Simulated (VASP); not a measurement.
# ZrWSe3 (P6_3/mmc) in VASP: a series of runs

The runs below take ZrWSe3 through single point, with PBE.

Everything below comes from runs of VASP 6.6.1. Logs are shortened: lines on timing, memory, paths and dates and some standing lists are left out, and cuts for length are marked.

### Step 1. The cell of the first run

It takes space group P6_3/mmc (No. 194, hexagonal). The conventional cell has a = 4.942 Å, b = 4.942 Å, c = 9.663 Å, α = 90.00°, β = 90.00°, γ = 120.00°. Zr (site symmetry -6m2) has 3 W at 2.85 Å and 14 Se at 3.18 to 3.74 Å within 3.8 Å. Within 3.2 Å of W (site symmetry -6m2) lie 8 Se at 2.42 to 3.18 Å and 3 Zr at 2.85 Å. Se (site symmetry -3m) has 2 W at 2.42 Å and 6 Se at 3.03 Å within 3.2 Å. Within 3.7 Å of Se (site symmetry 3m) lie 7 Se at 2.79 to 3.51 Å and 4 Zr at 3.18 to 3.44 Å and 3 W at 3.18 Å.

The cell was generated, and may not be a known phase.

### Step 2. Single point, PBE

File INCAR:

```
ALGO     = Normal         # electronic algorithm
EDIFF    = 1E-6           # SCF threshold, eV
ENCUT    = 500            # plane-wave cutoff, eV
GGA      = PE             # functional
GGA_COMPAT= F            
ISIF     = 2              # what is computed and relaxed
ISMEAR   = 0              # smearing method
LASPH    = T              # aspherical terms in the spheres
LCHARG   = T              # write CHGCAR
LELF     = T              # ELF
LREAL    = F              # projectors in reciprocal space
LVHAR    = T            
LWAVE    = F              # write WAVECAR
NBANDS   = 55             # bands
NELM     = 120            # most SCF steps
PREC     = Accurate       # precision mode
SIGMA    = 0.15           # smearing width, eV
```

File KPOINTS:

```
k-points
0
Gamma
  3 3 2
```

File POSCAR:

```
ZrWSe3
1.0
    4.9421689434      0.0000000000      0.0000000000
   -2.4710844717      4.2800438548      0.0000000000
    0.0000000000      0.0000000000      9.6626558284
Zr W Se
2 2 6
Direct
    0.3333333333      0.6666666667      0.2500000000
    0.6666666667      0.3333333333      0.7500000000
    0.0000000000      0.0000000000      0.2500000000
    0.0000000000      0.0000000000      0.7500000000
    0.0000000000      0.0000000000      0.0000000000
    0.0000000000      0.0000000000      0.5000000000
    0.3333333333      0.6666666667     -0.1055012801
    0.6666666667      0.3333333333      0.3944987199
    0.6666666667      0.3333333333      1.1055012801
    0.3333333333      0.6666666667      0.6055012801
```

Potentials or basis: VASP PAW PBE potentials, release 64 (Zr_sv, W_sv, Se).

The run is started by

```sh
$ cat potpaw_PBE.64/Zr_sv/POTCAR potpaw_PBE.64/W_sv/POTCAR potpaw_PBE.64/Se/POTCAR > POTCAR
$ mpirun -np 1 vasp_std > vasp.out
```

OUTCAR:

```text
EDIFF = 1E-6
   ENCUT = 500
   GGA = PE
   ISIF = 2
   ISMEAR = 0
   LASPH = T
   LREAL = F
   NELM = 120
   PREC = Accurate

 ion  position               nearest neighbor table
   1  0.333  0.667  0.250-   3 2.85   3 2.85   3 2.85   8 3.18   9 3.18   8 3.18   9 3.18   9 3.18
                             8 3.18
   2  0.667  0.333  0.750-   4 2.85   4 2.85   4 2.85  10 3.18   7 3.18  10 3.18   7 3.18  10 3.18
                             7 3.18
   3  0.000  0.000  0.250-   5 2.42   6 2.42   1 2.85   1 2.85   1 2.85
   4  0.000  0.000  0.750-   5 2.42   6 2.42   2 2.85   2 2.85   2 2.85
   5  0.000  0.000  0.000-   3 2.42   4 2.42
   6  0.000  0.000  0.500-   3 2.42   4 2.42
   7  0.333  0.667  0.894-  10 2.79   2 3.18   2 3.18   2 3.18
   8  0.667  0.333  0.394-   9 2.79   1 3.18   1 3.18   1 3.18
   9  0.667  0.333  0.106-   8 2.79   1 3.18   1 3.18   1 3.18
  10  0.333  0.667  0.606-   7 2.79   2 3.18   2 3.18   2 3.18

  LATTYP: Found a hexagonal cell.
 ALAT       =     4.9421689434
 C/A-ratio  =     1.9551447834

  Lattice vectors:

 A1 = (   4.9421689434,   0.0000000000,   0.0000000000)
 A2 = (  -2.4710844717,   4.2800438548,   0.0000000000)
 A3 = (   0.0000000000,   0.0000000000,   9.6626558284)

Analysis of symmetry for initial positions (statically):
=====================================================================
 Subroutine PRICEL returns:
 Original cell was already a primitive cell.

 Routine SETGRP: Setting up the symmetry group for a
 hexagonal supercell.

 Subroutine GETGRP returns: Found 24 space group operations
 (whereof 12 operations were pure point group operations)
 out of a pool of 24 trial point group operations.

The static configuration has the point symmetry D_3d.
 The point group associated with its full space group is D_6h.

Analysis of symmetry for dynamics (positions and initial velocities):
=====================================================================
 Subroutine PRICEL returns:
 Original cell was already a primitive cell.

 Routine SETGRP: Setting up the symmetry group for a
 hexagonal supercell.

 Subroutine GETGRP returns: Found 24 space group operations
 (whereof 12 operations were pure point group operations)
 out of a pool of 24 trial point group operations.

The dynamic configuration has the point symmetry D_3d.
 The point group associated with its full space group is D_6h.

 Subroutine INISYM returns: Found 24 space group operations
 (whereof 12 operations are pure point group operations),
 and found     1 'primitive' translations

----------------------------------------------------------------------------------------

                                     Primitive cell

  volume of cell :     204.3913

  direct lattice vectors                    reciprocal lattice vectors
     4.942168943  0.000000000  0.000000000     0.202340311  0.116821233  0.000000000
    -2.471084472  4.280043855  0.000000000     0.000000000  0.233642466  0.000000000
     0.000000000  0.000000000  9.662655828     0.000000000  0.000000000  0.103491216

  length of vectors
     4.942168943  4.942168943  9.662655828     0.233642466  0.233642466  0.103491216

  position of ions in fractional coordinates (direct lattice)
     0.333333333  0.666666667  0.250000000
     0.666666667  0.333333333  0.750000000
     0.000000000  0.000000000  0.250000000
     0.000000000  0.000000000  0.750000000
     0.000000000  0.000000000  0.000000000
     0.000000000  0.000000000  0.500000000
     0.333333333  0.666666667  0.894498720
     0.666666667  0.333333333  0.394498720
     0.666666667  0.333333333  0.105501280
     0.333333333  0.666666667  0.605501280

  ion indices of the primitive-cell ions
   primitive index   ion index
                 1           1
                 2           2
                 3           3
                 4           4
                 5           5
                 6           6
                 7           7
                 8           8
                 9           9
                10          10

----------------------------------------------------------------------------------------

 KPOINTS: k-points

Automatic generation of k-mesh.
 Grid dimensions read from file:
 generate k-points for:    3    3    2

 Generating k-lattice:

  Cartesian coordinates                     Fractional coordinates (reciprocal lattice)
     0.067446770  0.038940411  0.000000000     0.333333333  0.000000000  0.000000000
     0.000000000  0.077880822  0.000000000     0.000000000  0.333333333  0.000000000
     0.000000000  0.000000000  0.051745608     0.000000000  0.000000000  0.500000000

  Length of vectors
     0.077880822  0.077880822  0.051745608

  Shift w.r.t. Gamma in fractional coordinates (k-lattice)
     0.000000000  0.000000000  0.000000000

 Subroutine IBZKPT returns following result:
 ===========================================

 Found      6 irreducible k-points:

 Following reciprocal coordinates:
            Coordinates               Weight
  0.000000  0.000000  0.000000      1.000000
  0.333333  0.000000  0.000000      6.000000
  0.333333  0.333333  0.000000      2.000000
  0.000000  0.000000  0.500000      1.000000
  0.333333  0.000000  0.500000      6.000000
  0.333333  0.333333  0.500000      2.000000
   k-points           NKPTS =      6   k-points in BZ     NKDIM =      6   number of bands    NBANDS=     55
   number of dos      NEDOS =    301   number of ions     NIONS =     10
   total plane-waves  NPLWV =  90720
   dimension x,y,z NGX =    36 NGY =   36 NGZ =   70
   dimension x,y,z NGXF=    72 NGYF=   72 NGZF=  140
   ions per type =               2   2   6
   NGX,Y,Z   is equivalent  to a cutoff of  12.11, 12.11, 12.04 a.u.
   NGXF,Y,Z  is equivalent  to a cutoff of  24.22, 24.22, 24.09 a.u.
 SYSTEM =  unknown system
   PREC   = accura    normal or accurate (medium, high low for compatibility)
   ISTART =      0    job   : 0-new  1-cont  2-samecut
   ICHARG =      2    charge: 1-file 2-atom 10-const
   ISPIN  =      1    spin polarized calculation?
   LNONCOLLINEAR =      F non collinear calculations
   LSORBIT =      F    spin-orbit coupling
   LASPH  =      T    aspherical Exc in radial PAW
   ENCUT  =  500.0 eV  36.75 Ry    6.06 a.u.   9.01  9.01 17.62*2*pi/ulx,y,z
   NELM   =    120;   NELMIN=  2; NELMDL= -5     # of ELM steps
   EDIFF  = 0.1E-05   stopping-criterion for ELM
   LREAL  =      F    real-space projection
   EDIFFG = 0.1E-04   stopping-criterion for IOM
   NSW    =      0    number of steps for IOM
   IBRION =     -1    ionic relax: 0-MD 1-quasi-New 2-CG
   NFREE  =      0    steps in history (QN), initial steepest desc. (CG)
   ISIF   =      2    stress and relaxation
   ISYM   =      2    0-nonsym 1-usesym 2-fastsym
   POTIM  = 0.5000    time-step for ionic-motion
   TEBEG  =    0.0;   TEEND  =   0.0 temperature during run
   PSTRESS=    0.0 pullay stress
   NELECT =      88.0000    total number of electrons
   NUPDOWN=      -1.0000    fix difference up-down
   EMIN   =  10.00;   EMAX   =-10.00  energy-range for DOS
   EFERMI =   0.00;   METHOD = LEGACY
   ISMEAR =     0;   SIGMA  =   0.15  broadening in eV -4-tet -1-fermi 0-gaus
   EFERMI_NEDOS =   21; number of points for ismear=-14 and -15
   IALGO  =     38    algorithm
   IMIX   =      4    mixing-type and parameters
     AMIX     =   0.40;   BMIX     =  1.00
     AMIX_MAG =   1.60;   BMIX_MAG =  1.00
  volume/ion in A,a.u.               =      20.44       137.93
  Fermi-wavevector in a.u.,A,eV,Ry     =   1.236180  2.336041 20.791611  1.528140
  Thomas-Fermi vector in A             =   2.370799
   LORBIT       =      0    0 simple, 1 ext, 2 COOP (PROOUT), +10 PAW based schemes
   GGA     = PE    functional components
   LHFCALC =     F    Hartree Fock is set to
   AEXX    =    0.0000 exact exchange contribution
   IVDW    =     0    specifies the selected vdW correction
   LEPSILON=     F    determine dielectric tensor
   LRPA    =     F    only Hartree local field effects (RPA)
 non-spin polarized calculation
 Gauss-broadening in eV      SIGMA  =   0.15
  energy-cutoff  :      500.00
  volume of cell :      204.39
 maximum number of plane-waves:      5217
 NGX is ok and might be reduce to    36
   NGX = 17   NGY = 17   NGZ = 35

 number of electron      87.9999996 magnetization

 Free energy of the ion-electron system (eV)
  ---------------------------------------------------
  ext. energy  EPLUGINS =         0.00000000
  ---------------------------------------------------
  free energy    TOTEN  =       -60.43714420 eV

  energy without entropy =      -60.38846695  energy(sigma->0) =      -60.41280558

 E-fermi :   7.1712     XC(G=0): -11.0342

 val. band max:        7.0461843613   @ k =   0.3333   0.0000   0.0000
 cond. band min:       7.1862542434   @ k =   0.0000   0.0000   0.0000
 fundamental gap:      0.1400698821
 Fermi energy:         7.1712107491

 k-point     1 :       0.0000    0.0000    0.0000
  band No.  band energies     occupation
      1     -66.7700      2.00000
      2     -66.7698      2.00000
      3     -42.0268      2.00000
      4     -42.0267      2.00000
      5     -31.3565      2.00000
      6     -31.3546      2.00000
[... 47 lines left out ...]
     54       8.9858      0.00000
     55       9.7109      0.00000

 k-point     2 :       0.3333    0.0000    0.0000
  band No.  band energies     occupation
      1     -66.7699      2.00000
      2     -66.7698      2.00000
      3     -42.0277      2.00000
      4     -42.0277      2.00000
      5     -31.3563      2.00000
      6     -31.3544      2.00000
[... 47 lines left out ...]
     54       9.5225      0.00000
     55       9.5655      0.00000

 k-point     3 :       0.3333    0.3333    0.0000
  band No.  band energies     occupation
      1     -66.7700      2.00000
      2     -66.7698      2.00000
      3     -42.0282      2.00000
      4     -42.0282      2.00000
      5     -31.3562      2.00000
      6     -31.3543      2.00000
[... 47 lines left out ...]
     54       9.7246      0.00000
     55       9.9271      0.00000

 k-point     4 :       0.0000    0.0000    0.5000
  band No.  band energies     occupation
      1     -66.7699      2.00000
      2     -66.7699      2.00000
      3     -42.0268      2.00000
      4     -42.0268      2.00000
      5     -31.3556      2.00000
      6     -31.3556      2.00000
[... 47 lines left out ...]
     54       9.6097      0.00000
     55      10.0577      0.00000

 k-point     5 :       0.3333    0.0000    0.5000
  band No.  band energies     occupation
      1     -66.7699      2.00000
      2     -66.7699      2.00000
      3     -42.0277      2.00000
      4     -42.0277      2.00000
      5     -31.3553      2.00000
      6     -31.3553      2.00000
[... 47 lines left out ...]
     54       9.7144      0.00000
     55      10.1629      0.00000

 k-point     6 :       0.3333    0.3333    0.5000
  band No.  band energies     occupation
      1     -66.7699      2.00000
      2     -66.7699      2.00000
      3     -42.0282      2.00000
      4     -42.0282      2.00000
      5     -31.3552      2.00000
      6     -31.3552      2.00000
[... 47 lines left out ...]
     54       9.7586      0.00000
     55      10.1095      0.00000

------------------------ aborting loop because EDIFF is reached ----------------------------------------

  FORCE on cell =-STRESS in cart. coord.  units (eV):
  Direction    XX          YY          ZZ          XY          YZ          ZX
  --------------------------------------------------------------------------------------
  -------------------------------------------------------------------------------------
  Total        0.0617764      0.0617764     -0.0720261      0.0000000      0.0000000      0.0000000
  in kB        0.4842512      0.4842512     -0.5645965      0.0000000      0.0000000      0.0000000
  external PRESSURE =       0.1346353 kB  Pullay stress =       0.0000000 kB

 VOLUME and BASIS-vectors are now :
 -----------------------------------------------------------------------------
  energy-cutoff  :      500.00
  volume of cell :      204.39
      direct lattice vectors                 reciprocal lattice vectors
     4.942168943  0.000000000  0.000000000     0.202340311  0.116821233  0.000000000
    -2.471084472  4.280043855  0.000000000     0.000000000  0.233642466  0.000000000
     0.000000000  0.000000000  9.662655828     0.000000000  0.000000000  0.103491216

 POSITION                                       TOTAL-FORCE (eV/Angst)
 -----------------------------------------------------------------------------------
     -0.00000      2.85336      2.41566         0.000000      0.000000     -0.000000
      2.47108      1.42668      7.24699        -0.000000     -0.000000     -0.000000
      0.00000      0.00000      2.41566        -0.000000      0.000000      0.000000
      0.00000      0.00000      7.24699        -0.000000     -0.000000      0.000000
      0.00000      0.00000      0.00000        -0.000000      0.000000      0.000000
      0.00000      0.00000      4.83133        -0.000000      0.000000      0.000000
     -0.00000      2.85336      8.64323        -0.000000      0.000000      0.020149
      2.47108      1.42668      3.81191        -0.000000     -0.000000      0.020149
      2.47108      1.42668      1.01942        -0.000000     -0.000000     -0.020149
     -0.00000      2.85336      5.85075        -0.000000      0.000000     -0.020149
 -----------------------------------------------------------------------------------
    total drift:                               -0.000000      0.000000      0.000000

  FREE ENERGIE OF THE ION-ELECTRON SYSTEM (eV)
  ---------------------------------------------------
  free  energy   TOTEN  =       -60.4371442038 eV

  energy  without entropy=      -60.3884669483  energy(sigma->0) =      -60.41280558
```

Wall time 2.3 min (1 thread of Intel Xeon (Emerald Rapids), shared host); peak memory 0.31 GiB.

What came out:

```yaml
Free_energy: -60.4371 eV
Pressure: 0.0 GPa
Largest_force: 0.020 eV/Å
Band_gap_on_the_k_mesh: zero (bands 44 and 45 overlap by 0.75 eV)
```

Forces in eV/Å, atoms in the order of the input:
```
Zr   0.000  0.000  0.000
Zr   0.000  0.000  0.000
W    0.000  0.000  0.000
W    0.000  0.000  0.000
Se   0.000  0.000  0.000
Se   0.000  0.000  0.000
Se   0.000  0.000  0.020
Se   0.000  0.000  0.020
Se   0.000  0.000 -0.020
Se   0.000  0.000 -0.020
```

Caveat: the k points lie up to 0.49 Å⁻¹ apart, too coarse for converged energies and pressures of a metal; spin-orbit coupling is left out, which moves the levels of the heavy elements.

### Step 3. Single point, PBE

This run uses another cell than the first one, of 22.54 Å³/atom.

File INCAR:

```
ALGO     = Normal         # electronic algorithm
EDIFF    = 1E-6           # SCF threshold, eV
ENCUT    = 500            # plane-wave cutoff, eV
GGA      = PE             # functional
GGA_COMPAT= False        
ISIF     = 2              # what is computed and relaxed
ISMEAR   = 0              # smearing method
LASPH    = True           # aspherical terms in the spheres
LCHARG   = False          # write CHGCAR
LREAL    = False          # projectors in reciprocal space
LWAVE    = False          # write WAVECAR
NBANDS   = 55             # bands
NELM     = 120            # most SCF steps
PREC     = Accurate       # precision mode
SIGMA    = 0.15           # smearing width, eV
```

File KPOINTS:

```
k-points
0
Gamma
  2 2 2
```

File POSCAR:

```
ZrWSe3
1.0
    6.8166972387      0.0000000000      0.0000000000
   -3.4083486194      5.9034329786      0.0000000000
    0.0000000000      0.0000000000      5.6006104880
Zr W Se
2 2 6
Direct
    0.0000000000      0.0000000000      0.0000000000
    0.0000000000      0.0000000000      0.5000000000
    0.3333333333      0.6666666667      0.7500000000
    0.6666666667      0.3333333333      0.2500000000
    0.1916714848      0.3833429696      0.2500000000
    0.8083285152      0.1916714848      0.7500000000
    0.6166570304      0.8083285152      0.2500000000
    0.8083285152      0.6166570304      0.7500000000
    0.1916714848      0.8083285152      0.2500000000
    0.3833429696      0.1916714848      0.7500000000
```

Potentials or basis: VASP PAW PBE potentials, release 64 (Zr_sv, W_sv, Se).

The run is started by

```sh
$ cat potpaw_PBE.64/Zr_sv/POTCAR potpaw_PBE.64/W_sv/POTCAR potpaw_PBE.64/Se/POTCAR > POTCAR
$ mpirun -np 1 vasp_std > vasp.out
```

Wall time 2.7 min (1 thread of Intel Xeon 8481C, shared host); peak memory 0.32 GiB.

Results (log left out):

```yaml
Free_energy: -55.8455 eV
Pressure: 0.3 GPa
Largest_force: 0.016 eV/Å
Band_gap_on_the_k_mesh: zero (bands 44 and 45 overlap by 0.23 eV)
```

Forces on the atoms (eV/Å):
```
Zr   0.000  0.000  0.000
Zr   0.000  0.000  0.000
W    0.000  0.000  0.000
W    0.000  0.000  0.000
Se   0.000  0.016  0.000
Se  -0.013  0.008  0.000
Se  -0.013 -0.008  0.000
Se   0.000 -0.016  0.000
Se   0.013 -0.008  0.000
Se   0.013  0.008  0.000
```

Stress tensor (GPa, compression positive):
```
 0.44  0.00  0.00
 0.00  0.44  0.00
 0.00  0.00 -0.05
```

Levels at points of the mesh, in eV from the Fermi level:
| k point | band 40 | band 41 | band 42 | band 43 | band 44 | band 45 | band 46 | band 47 | band 48 | band 49 |
| --- | --- | --- | --- | --- | --- | --- | --- | --- | --- | --- |
| (0.00, 0.00, 0.00) | -0.89 | -0.83 | -0.65 | -0.21 | -0.21 | 0.06 | 0.06 | 0.14 | 0.16 | 0.16 |
| (0.50, 0.00, 0.00) | -1.32 | -0.65 | -0.30 | -0.14 | 0.12 | 0.19 | 0.26 | 0.40 | 0.48 | 0.63 |
| (0.00, 0.00, 0.50) | -0.54 | -0.53 | -0.53 | -0.12 | -0.12 | -0.12 | -0.12 | 0.08 | 0.08 | 0.23 |
| (0.50, 0.00, 0.50) | -0.69 | -0.21 | -0.21 | -0.06 | -0.06 | 0.05 | 0.05 | 0.44 | 0.44 | 0.83 |

Caveat: the k points lie up to 0.56 Å⁻¹ apart; spin-orbit coupling is left out, which moves the levels of the heavy elements.

The gap in the log of VASP goes by the Fermi energy; the results here count the filled bands.